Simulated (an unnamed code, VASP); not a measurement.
## Cu19Si in VASP and in the unnamed code

```xyz
20
Lattice="4.9751 0.0000 0.0000 -2.4876 4.3086 0.0000 0.0000 0.0000 20.1244" Properties=species:S:1:pos:R:3 pbc="T T T"
Cu    0.0000    0.0000    6.0260
Cu    3.7316    2.1545    6.0222
Cu    0.0000    4.3082    6.0222
Cu    1.2435    2.1545    6.0222
Cu    1.2445    0.7185    8.0313
Cu    0.0000    2.8724    8.0296
Cu    3.7306    0.7185    8.0313
Cu    2.4876    2.8716    8.0313
Cu    2.4876    1.4362   10.0529
Cu    1.2457    3.5916   10.0469
Cu    0.0000    1.4339   10.0469
Cu   -1.2457    3.5916   10.0469
Cu    3.7336    2.1556   12.0781
Cu    2.4876    4.3086   12.0654
Cu    1.2415    2.1556   12.0781
Cu    0.0000    4.3060   12.0781
Cu    1.2435    0.7179   14.1352
Cu    2.4876    2.8728   14.1352
Cu    3.7317    0.7179   14.1352
Si    0.0000    2.8724   14.1278
```

Alike in both runs: functional LDA; k mesh 6 × 6 × 1; occupations methfessel-paxton of order 1, width 0.1 eV; no spin polarisation.

The unnamed code relaxed the structure, and its values are those at the end. VASP's run is a single point on that final structure, the one shown.

```csv
,VASP,unnamed code
version,VASP 6.6.1,unnamed code
potentials or method,"VASP PAW LDA potentials, release 64 (Cu, Si)","scalar-relativistic, plane waves, PAW"
plane-wave cutoff (eV),520,420
valence electrons in the cell,213,365
```

The unnamed code gave:

- gap on the k mesh at the Fermi level (eV): none
- rms of the force components (eV/Å): 0.002

Problem. Estimate VASP's values.

Solution. gap on the k mesh at the Fermi level (eV): none; rms of the force components (eV/Å): 0.010.

The unnamed code warns that its potentials were made for another functional, while VASP's fit it. LDA's correlation is that of Perdew and Zunger in VASP and of Perdew and Wang (1992) in the unnamed code. A gap of «none» marks a metal or a gap that the smearing closes. VASP's potentials hold 213 valence electrons a cell and the unnamed code's 365, so a difference there can come from the potentials and not from the codes. The unnamed code's warnings: structure snapped to symmetry, vacuum density over bound.

Cost of the runs:

|  | VASP | unnamed code |
| --- | --- | --- |
| wall time | not given | 64 s |
| run on | 1 core | 4 threads |
| processor | virtual AMD Turin | Intel Xeon Platinum 8259CL (Skylake/Cascade Lake) |
| launch command | `mpirun -np 1 vasp_std > vasp.out` | `dft run input.yaml --threads 4 --pin off --max-ram 10240MiB --backend cpu --events-out ev --progress --plain --runs-dir out` |

Each time is that of a single run on a shared host, so it is rough. The unnamed code's time covers its whole relaxation, of 3 steps. The unnamed code was a development build. These times show the scale of the cost.
